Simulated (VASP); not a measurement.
# Ti8ClO16 in VASP: single point with PBE+D3(BJ)

Aim: the single point of Ti8ClO16 with PBE+D3(BJ).

All numbers are computed with VASP 6.6.1; they aren't measurements. Logs are shortened: lines on timing, memory, paths and dates and some standing lists are left out, and cuts for length are marked.

## (1) The cell of the first run

The cell holds a slab with vacuum, 25 atoms: a = 5.909 Å, b = 6.517 Å, c = 23.808 Å, α = 90.00°, β = 90.00°, γ = 90.00°.

## (2) Single point, PBE+D3(BJ), collinear spin

INCAR

```
PREC = Accurate
ENCUT = 520
EDIFF = 1E-7
ISMEAR = 0
SIGMA = 0.05
LREAL = Auto
LASPH = T
NELM = 150
ALGO = Normal
ISIF = 2
LWAVE = F
LCHARG = F
ISPIN = 2
MAGMOM = 0 0 0 0 0 0 0 0 0 0 0 0 0 0 0 0 0 0 0 0 0 0 0 0 1
LORBIT = 11
LMAXMIX = 4
LDIPOL = T
IDIPOL = 3
DIPOL = 0.5 0.5 0.466
GGA = PE
IVDW = 12
NBANDS = 122
KPAR = 2
```

KPOINTS

```
Automatic mesh
0
Gamma
  3 3 1
```

POSCAR

```
Ti8ClO16
1.0
    5.9085268479      0.0000000000      0.0000000000
    0.0000000000      6.5169368653      0.0000000000
    0.0000000000      0.0000000000     23.8081649910
O Ti Cl
16 8 1
Direct
    0.0000000000      0.0000000000      0.3360191767
    0.5000000000      0.0000000000      0.3360191767
    0.2500000000      0.3043792190      0.3895658604
    0.7500000000      0.3043792190      0.3895658604
    0.2500000000      0.6956207810      0.3895658604
    0.7500000000      0.6956207810      0.3895658604
    0.0000000000      0.0000000000      0.4431125441
    0.5000000000      0.0000000000      0.4431125441
    0.0000000000      0.5000000000      0.4674625082
    0.5000000000      0.5000000000      0.4671773207
    0.2499673703      0.8110388954      0.5311899325
    0.7500326297      0.8110388954      0.5311899325
    0.2499673703      0.1889611046      0.5311899325
    0.7500326297      0.1889611046      0.5311899325
    0.0000000000      0.5000000000      0.5749382862
    0.5000000000      0.5000000000      0.5750680669
    0.0000000000      0.5000000000      0.3895658604
    0.5000000000      0.5000000000      0.3895658604
    0.2500000000      0.0000000000      0.3895658604
    0.7500000000      0.0000000000      0.3895658604
    0.0000000000      0.0000000000      0.5190131852
    0.5000000000      0.0000000000      0.5190464023
    0.2474089975      0.5000000000      0.5299039574
    0.7525910025      0.5000000000      0.5299039574
    0.5000000000      0.5000000000      0.6745029520
```

Potentials or basis: VASP PAW PBE potentials, release 64 (O, Ti_sv, Cl).

Command:

```bash
> cat potpaw_PBE.64/O/POTCAR potpaw_PBE.64/Ti_sv/POTCAR potpaw_PBE.64/Cl/POTCAR > POTCAR
> mpirun -np 4 vasp_std > vasp.out
```

OUTCAR:

```text
PREC = Accurate
   ENCUT = 520
   EDIFF = 1E-7
   ISMEAR = 0
   LREAL = Auto
   LASPH = T
   NELM = 150
   ISIF = 2
   ISPIN = 2
   LORBIT = 11
   GGA = PE
   IVDW = 12
 IVDW          = 12

 ion  position               nearest neighbor table
   1  0.000  0.000  0.336-  19 1.95  20 1.95
   2  0.500  0.000  0.336-  19 1.95  20 1.95
   3  0.250  0.304  0.390-  17 1.95  18 1.95  19 1.98
   4  0.750  0.304  0.390-  17 1.95  18 1.95  20 1.98
   5  0.250  0.696  0.390-  17 1.95  18 1.95  19 1.98
   6  0.750  0.696  0.390-  17 1.95  18 1.95  20 1.98
   7  0.000  0.000  0.443-  21 1.81  20 1.95  19 1.95
   8  0.500  0.000  0.443-  22 1.81  20 1.95  19 1.95
   9  0.000  0.500  0.467-  17 1.85  23 2.08  24 2.08
  10  0.500  0.500  0.467-  18 1.85  23 2.11  24 2.11
  11  0.250  0.811  0.531-  21 1.94  22 1.94  23 2.03
  12  0.750  0.811  0.531-  21 1.94  22 1.94  24 2.03
  13  0.250  0.189  0.531-  21 1.94  22 1.94  23 2.03
  14  0.750  0.189  0.531-  21 1.94  22 1.94  24 2.03
  15  0.000  0.500  0.575-  23 1.81  24 1.81
  16  0.500  0.500  0.575-  23 1.84  24 1.84
  17  0.000  0.500  0.390-   9 1.85   4 1.95   5 1.95   6 1.95   3 1.95
  18  0.500  0.500  0.390-  10 1.85   4 1.95   5 1.95   6 1.95   3 1.95
  19  0.250  0.000  0.390-   1 1.95   2 1.95   7 1.95   8 1.95   3 1.98   5 1.98
  20  0.750  0.000  0.390-   1 1.95   2 1.95   7 1.95   8 1.95   4 1.98   6 1.98
  21  0.000  0.000  0.519-   7 1.81  11 1.94  12 1.94  13 1.94  14 1.94
  22  0.500  0.000  0.519-   8 1.81  11 1.94  12 1.94  13 1.94  14 1.94
  23  0.247  0.500  0.530-  15 1.81  16 1.84  11 2.03  13 2.03   9 2.08  10 2.11
  24  0.753  0.500  0.530-  15 1.81  16 1.84  12 2.03  14 2.03   9 2.08  10 2.11
  25  0.500  0.500  0.675-

  LATTYP: Found a simple orthorhombic cell.
 ALAT       =     5.9085268479
 B/A-ratio  =     1.1029715246
 C/A-ratio  =     4.0294587135

  Lattice vectors:

 A1 = (   5.9085268479,   0.0000000000,   0.0000000000)
 A2 = (   0.0000000000,   6.5169368653,   0.0000000000)
 A3 = (   0.0000000000,   0.0000000000,  23.8081649910)

Analysis of symmetry for initial positions (statically):
=====================================================================
 Subroutine PRICEL returns:
 Original cell was already a primitive cell.

 Routine SETGRP: Setting up the symmetry group for a
 simple orthorhombic supercell.

 Subroutine GETGRP returns: Found  4 space group operations
 (whereof  4 operations were pure point group operations)
 out of a pool of  8 trial point group operations.

The static configuration has the point symmetry C_2v.

Analysis of symmetry for dynamics (positions and initial velocities):
=====================================================================
 Subroutine PRICEL returns:
 Original cell was already a primitive cell.

 Routine SETGRP: Setting up the symmetry group for a
 simple orthorhombic supercell.

 Subroutine GETGRP returns: Found  4 space group operations
 (whereof  4 operations were pure point group operations)
 out of a pool of  8 trial point group operations.

The dynamic configuration has the point symmetry C_2v.

Analysis of structural, dynamic, and magnetic symmetry:
=====================================================================
 Subroutine PRICEL returns:
 Original cell was already a primitive cell.

 Routine SETGRP: Setting up the symmetry group for a
 simple orthorhombic supercell.

 Subroutine GETGRP returns: Found  4 space group operations
 (whereof  4 operations were pure point group operations)
 out of a pool of  8 trial point group operations.

The overall configuration has the point symmetry C_2v.

 Subroutine INISYM returns: Found  4 space group operations
 (whereof  4 operations are pure point group operations),
 and found     1 'primitive' translations

----------------------------------------------------------------------------------------

                                     Primitive cell

  volume of cell :     916.7452

  direct lattice vectors                    reciprocal lattice vectors
     5.908526848  0.000000000  0.000000000     0.169246925  0.000000000  0.000000000
[... 101 lines left out ...]
 SYSTEM =  unknown system
   PREC   = accura    normal or accurate (medium, high low for compatibility)
   ISTART =      0    job   : 0-new  1-cont  2-samecut
   ICHARG =      2    charge: 1-file 2-atom 10-const
   ISPIN  =      2    spin polarized calculation?
   LNONCOLLINEAR =      F non collinear calculations
   LSORBIT =      F    spin-orbit coupling
   LASPH  =      T    aspherical Exc in radial PAW
   ENCUT  =  520.0 eV  38.22 Ry    6.18 a.u.  10.99 12.12 44.27*2*pi/ulx,y,z
   NELM   =    150;   NELMIN=  2; NELMDL= -5     # of ELM steps
   EDIFF  = 0.1E-06   stopping-criterion for ELM
   LREAL  =      T    real-space projection
   EDIFFG = 0.1E-05   stopping-criterion for IOM
   NSW    =      0    number of steps for IOM
   IBRION =     -1    ionic relax: 0-MD 1-quasi-New 2-CG
   NFREE  =      0    steps in history (QN), initial steepest desc. (CG)
   ISIF   =      2    stress and relaxation
   ISYM   =      2    0-nonsym 1-usesym 2-fastsym
   POTIM  = 0.5000    time-step for ionic-motion
   TEBEG  =    0.0;   TEEND  =   0.0 temperature during run
   PSTRESS=    0.0 pullay stress
   NELECT =     199.0000    total number of electrons
   NUPDOWN=      -1.0000    fix difference up-down
   EMIN   =  10.00;   EMAX   =-10.00  energy-range for DOS
   EFERMI =   0.00;   METHOD = LEGACY
   ISMEAR =     0;   SIGMA  =   0.05  broadening in eV -4-tet -1-fermi 0-gaus
   EFERMI_NEDOS =   21; number of points for ismear=-14 and -15
   IALGO  =     38    algorithm
   IMIX   =      4    mixing-type and parameters
     AMIX     =   0.40;   BMIX     =  1.00
     AMIX_MAG =   1.60;   BMIX_MAG =  1.00
  volume/ion in A,a.u.               =      36.67       247.46
  Fermi-wavevector in a.u.,A,eV,Ry     =   0.983882  1.859267 13.170761  0.968024
  Thomas-Fermi vector in A             =   2.115073
   LORBIT       =     11    0 simple, 1 ext, 2 COOP (PROOUT), +10 PAW based schemes
   GGA     = PE    functional components
   LHFCALC =     F    Hartree Fock is set to
   AEXX    =    0.0000 exact exchange contribution
   IVDW    =    12    specifies the selected vdW correction
   LEPSILON=     F    determine dielectric tensor
   LRPA    =     F    only Hartree local field effects (RPA)
 spin polarized calculation
 Gauss-broadening in eV      SIGMA  =   0.05
  energy-cutoff  :      520.00
  volume of cell :      916.75
 maximum number of plane-waves:     24713
 NGX is ok and might be reduce to    48

 dipolmoment           0.000000      0.000000     -0.000011 electrons x Angstroem

 number of electron     198.9999931 magnetization       1.0000000

 dipolmoment           0.000000      0.000000      0.221129 electrons x Angstroem

 Free energy of the ion-electron system (eV)
  ---------------------------------------------------
  ext. energy  EPLUGINS =         0.00000000
  ---------------------------------------------------
  free energy    TOTEN  =      -211.36758558 eV

  energy without entropy =     -211.36758558  energy(sigma->0) =     -211.36758558

 E-fermi :  -3.0391     XC(G=0):  -3.9999

 val. band max:       -3.4426060416   @ k =   0.0000   0.3333   0.0000
 cond. band min:      -2.4619784108   @ k =   0.3333   0.0000   0.0000
 fundamental gap:      0.9806276308
 Fermi energy:        -3.0390940421

 spin component 1

 k-point     1 :       0.0000    0.0000    0.0000
  band No.  band energies     occupation
      1     -61.0561      1.00000
      2     -61.0336      1.00000
      3     -61.0146      1.00000
      4     -60.9766      1.00000
      5     -60.5573      1.00000
      6     -60.5133      1.00000
[... 445 lines left out ...]
    110      -0.9479      0.00000
    111      -0.9022      0.00000
 Fermi energy:        -3.0390940421

 spin component 2

 k-point     1 :       0.0000    0.0000    0.0000
  band No.  band energies     occupation
      1     -61.0563      1.00000
      2     -61.0324      1.00000
      3     -61.0148      1.00000
      4     -60.9726      1.00000
      5     -60.5299      1.00000
      6     -60.4860      1.00000
[... 445 lines left out ...]
    110      -0.9419      0.00000
    111      -0.8976      0.00000
 [bands above 111 left out]

------------------------ aborting loop because EDIFF is reached ----------------------------------------

 vacuum level on the upper side and lower side of the slab       (xc-potential included)         0.474        -0.540

 Edisp (eV)   -4.21402

 E8    (eV) :    -1.7352

  FORCE on cell =-STRESS in cart. coord.  units (eV):
  Direction    XX          YY          ZZ          XY          YZ          ZX
  --------------------------------------------------------------------------------------
  -------------------------------------------------------------------------------------
  Total      -3.07874     4.47965    -0.57922     0.00000     0.00000     0.00000
  in kB      -5.38066     7.82900    -1.01229     0.00000     0.00000     0.00000
  external pressure =        0.48 kB  Pullay stress =        0.00 kB

 VOLUME and BASIS-vectors are now :
 -----------------------------------------------------------------------------
  energy-cutoff  :      520.00
  volume of cell :      916.75
      direct lattice vectors                 reciprocal lattice vectors
     5.908526848  0.000000000  0.000000000     0.169246925  0.000000000  0.000000000
     0.000000000  6.516936865  0.000000000     0.000000000  0.153446323  0.000000000
     0.000000000  0.000000000 23.808164991     0.000000000  0.000000000  0.042002397

 POSITION                                       TOTAL-FORCE (eV/Angst)
 -----------------------------------------------------------------------------------
      0.00000      0.00000      8.00000         0.000000     -0.000000      2.371564
      2.95426      0.00000      8.00000         0.000000     -0.000000      2.369239
      1.47713      1.98362      9.27485        -0.048952      0.801724     -1.011231
      4.43140      1.98362      9.27485         0.048952      0.801724     -1.011231
      1.47713      4.53332      9.27485        -0.048952     -0.801724     -1.011231
      4.43140      4.53332      9.27485         0.048952     -0.801724     -1.011231
[... 17 lines left out ...]
      4.44670      3.25847     12.61604        -0.017254     -0.000000     -0.069246
      2.95426      3.25847     16.05868         0.000000     -0.000000      0.002307
 -----------------------------------------------------------------------------------
    total drift:                                0.000000      0.000000      0.012971

  FREE ENERGIE OF THE ION-ELECTRON SYSTEM (eV)
  ---------------------------------------------------
  free  energy   TOTEN  =      -215.5816066439 eV

  energy  without entropy=     -215.5816066439  energy(sigma->0) =     -215.58160664

 vacuum level on the upper side and lower side of the slab         4.166         3.130

 total charge

# of ion       s       p       d       tot
------------------------------------------
    1        1.584   3.362   0.000   4.946
    2        1.584   3.362   0.000   4.946
    3        1.572   3.497   0.000   5.069
    4        1.572   3.497   0.000   5.069
    5        1.572   3.497   0.000   5.069
    6        1.572   3.497   0.000   5.069
[... 17 lines left out ...]
   24        2.221   6.284   1.789  10.294
   25        1.622   3.319   0.000   4.940
--------------------------------------------------
tot         44.632 109.113  14.319 168.064

 magnetization (x)

# of ion       s       p       d       tot
------------------------------------------
    1       -0.000  -0.000   0.000  -0.000
    2        0.000   0.000   0.000   0.000
    3       -0.000  -0.000   0.000  -0.000
    4       -0.000  -0.000   0.000  -0.000
    5       -0.000  -0.000   0.000  -0.000
    6       -0.000  -0.000   0.000  -0.000
[... 17 lines left out ...]
   24        0.000   0.001   0.027   0.029
   25        0.015   0.594   0.000   0.609
--------------------------------------------------
tot          0.031   0.691   0.059   0.781
```

Run time: 26 min. Hardware: 4 MPI ranks of Intel Xeon Platinum 8259CL at 2.50GHz (Skylake/Cascade Lake), shared host; peak memory 0.86 GiB.

Results:

* Free energy: -215.5816 eV
* Largest force: 5.311 eV/Å
* Band gap on the k mesh: 0.98 eV (least direct gap 1.01 eV)
* Net moment: 1.00 μB per cell
* Site moments: O -0.00, +0.00, +0.01, +0.10 (each value once); Ti +0.00, +0.01, -0.00, +0.03 (each value once); Cl +0.61 μB
* Valence electrons inside the program's atomic spheres: O 4.95, 5.07, 5.12, 5.04, 5.03, 5.06, 5.02 (each value once); Ti 10.28, 10.27, 10.33, 10.29 (each value once); Cl 4.94
* Dispersion energy per atom: -0.169 eV

Forces in eV/Å, atoms in the order of the input:
```
O    0.000  0.000  2.372
O    0.000  0.000  2.369
O   -0.049  0.802 -1.011
O    0.049  0.802 -1.011
O   -0.049 -0.802 -1.011
O    0.049 -0.802 -1.011
O    0.000  0.000  1.818
O    0.000  0.000  1.832
O    0.000  0.000  0.032
O    0.000  0.000  0.057
O   -0.003 -0.042  0.019
O    0.003 -0.042  0.019
O   -0.003  0.042  0.019
O    0.003  0.042  0.019
O    0.000  0.000  0.118
O    0.000  0.000  0.103
Ti   0.000  0.000  2.859
Ti   0.000  0.000  3.015
Ti   0.002  0.000 -5.311
Ti  -0.002  0.000 -5.311
Ti   0.000  0.000  0.078
Ti   0.000  0.000  0.073
Ti   0.017  0.000 -0.069
Ti  -0.017  0.000 -0.069
Cl   0.000  0.000  0.002
```
